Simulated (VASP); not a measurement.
AlB2N3:

```
CELL_PARAMETERS angstrom
-1.28225 1.28225 5.44014
1.28225 -1.28225 5.44014
1.28225 1.28225 -5.44014
ATOMIC_POSITIONS crystal
B 0.83333 0.83333 0.00000
B 0.16667 0.16667 0.00000
N 0.25000 0.75000 0.50000
N 0.58333 0.08333 0.50000
N 0.91667 0.41667 0.50000
Al 0.50000 0.50000 0.00000
```

| Property | Result |
| --- | --- |
| Program | VASP 6.6.1 |
| Task | relaxation of cell and atoms |
| Functional | PBE |
| Potentials or basis | VASP PAW PBE potentials, release 64 (B, N, Al) |
| Cutoff | 600 eV |
| k mesh | 12 × 12 × 12 |
| Occupations | fermi-dirac, width 0.02 eV |
| Spin | no spin polarisation |

At the start: pressure 117.2 GPa; volume 5.96 Å³/atom.

**Question.** How do energy, volume and symmetry change on relaxing?

**Answer.** Over 16 steps the energy falls by 806.4 meV/atom and the volume is 7.39 Å³/atom (+23.9 %); space group I-4m2 (No. 119, to 0.1 Å) before and after.

The path:
| step | energy change (eV) | largest force (eV/Å) | pressure (GPa) | volume (Å³) |
| --- | --- | --- | --- | --- |
| 1 | 0.0000 | 11.8189 | 117.22 | 35.78 |
| 2 | 2.9660 | 5.4895 | -43.29 | 63.46 |
| 3 | -4.1758 | 4.3099 | 0.35 | 44.52 |
| 4 | -4.2839 | 4.1301 | 7.21 | 43.50 |
| 5 | -4.3149 | 3.9619 | 13.58 | 42.66 |
| 6 | -4.3286 | 2.9646 | -17.20 | 47.77 |
| 7 | -4.7973 | 0.1651 | -4.34 | 45.12 |
| 8 | -4.7978 | 0.2670 | -3.94 | 45.04 |
| 9 | -4.8323 | 0.2697 | 1.14 | 44.21 |
| 10 | -4.8324 | 0.2813 | 1.44 | 44.16 |
| 11 | -4.8374 | 0.1936 | 0.25 | 44.29 |
| 12 | -4.8384 | 0.0560 | 0.58 | 44.25 |
| 13 | -4.8386 | 0.0247 | -0.30 | 44.39 |
| 14 | -4.8387 | 0.0117 | -0.06 | 44.35 |
| 15 | -4.8387 | 0.0123 | -0.04 | 44.35 |
| 16 | -4.8387 | 0.0039 | 0.02 | 44.34 |

Final structure:
```cif
data_structure
_symmetry_space_group_name_H-M 'P 1'
_symmetry_Int_Tables_number 1
_cell_length_a 6.2841
_cell_length_b 6.2841
_cell_length_c 6.2841
_cell_angle_alpha 154.979
_cell_angle_beta 154.979
_cell_angle_gamma 35.679
_cell_volume 44.34
loop_
_atom_site_label
_atom_site_type_symbol
_atom_site_fract_x
_atom_site_fract_y
_atom_site_fract_z
_atom_site_occupancy
B1 B 0.82432 0.82432 0.00000 1
B2 B 0.17568 0.17568 0.00000 1
N1 N 0.25000 0.75000 0.50000 1
N2 N 0.60281 0.10281 0.50000 1
N3 N 0.89719 0.39719 0.50000 1
Al1 Al 0.50000 0.50000 0.00000 1
```

Caveat: the volume moved by over 15 % at a fixed basis, so the end points are rough.

Cost: the PBE cell relaxation behind this (6 atoms in its input) needed 65 min (wall time) on one MPI rank of Intel Xeon 8259CL. Launch command: `mpirun -np 1 vasp_std > vasp.out`. The host was shared with other jobs, which can slow a run.
